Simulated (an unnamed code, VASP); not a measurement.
One calculation of NbC, two programs

The input INCAR:

```
SYSTEM = NbC
  PREC = Accurate
  ENCUT = 520
  EDIFF = 1E-7
  ISMEAR = -1
  SIGMA = 0.02
  LREAL = .False.
  LASPH = .True.
  NELM = 200
  ALGO = Normal
  ISIF = 2
  LWAVE = .False.
  LCHARG = .False.
  ISPIN = 2
  MAGMOM = 1 0
  LORBIT = 11
  LMAXMIX = 4
  GGA = PE
  IBRION = 2
  NSW = 80
  EDIFFG = -0.02
  GGA_COMPAT = .False.
  NELMIN = 4
```

File KPOINTS:

```
regular mesh
0
Gamma
  11 11 11
  0 0 0
```

The input POSCAR:

```
NbC
1.0
    0.0000000000      2.2345500000      2.2345500000
    2.2345500000      0.0000000000      2.2345500000
    2.2345500000      2.2345500000      0.0000000000
Nb C
1 1
Direct
    0.0000000000      0.0000000000      0.0000000000
    0.5000000000      0.5000000000      0.5000000000
```

Input for the unnamed code:

```yaml
crystal:
  lattice:
    - [0.0, 2.23455, 2.23455]
    - [2.23455, 0.0, 2.23455]
    - [2.23455, 2.23455, 0.0]
  atoms:
    - { symbol: Nb, position: [0.0, 0.0, 0.0], spin: 1.0 }
    - { symbol: C, position: [0.5, 0.5, 0.5] }
magnetization:
  spin_polarized: true
kpoints:
  mp_grid: { grid: [11, 11, 11] }
scf:
  occupations: { method: fermi_dirac, width: 0.02 }
hamiltonian:
  xc: pbe
  pseudopotentials: { kind: paw, frozen_core: stored }
output:
  forces: true
  stress: true
  populations: true
  efg: { quadrupole_moments_barn: { Nb: -0.32 } }
  write_density: true
  write_potential: true
  elf: true
  volumetric_format: npy
relax:
  f_tol: 0.02
  max_steps: 60
```

Alike in both runs: task relaxation of the atoms; functional PBE; k mesh 11 × 11 × 11; occupations fermi-dirac, width 0.02 eV; collinear spin.

```csv
,VASP,unnamed code
version,VASP 6.6.1,unnamed code
potentials or method,"VASP PAW PBE potentials, release 64 (Nb_sv, C)","plane-wave PAW, scalar-relativistic"
plane-wave cutoff (eV),520,420
valence electrons in the cell,17,17
```

```tsv
	VASP	unnamed code	unnamed code less VASP
net moment per atom (μB)	0.00	0.00	0.000
```

The unnamed code's warnings: seeded moment not kept, stress scf threshold loose.

Noted on VASP's run: the relaxation stopped at its first step, so nothing moved.

Cost of the runs:

|  | unnamed code | VASP |
| --- | --- | --- |
| wall time | 2.8 s | not given |
| run on | 1 thread | 1 core |
| processor | AMD EPYC 9R45 (Zen 5) | Intel Xeon 8259CL |
| launch command | `dft run input.yaml --threads 1 --pin off --max-ram 3072MiB --backend cpu --events-out ev --progress --plain --runs-dir out` | `mpirun -np 1 vasp_std > vasp.out` |

Each run was timed once on a host shared with other jobs, which can slow it. The unnamed code's time covers its whole relaxation. The unnamed code was a development build. These times show the scale of the cost.
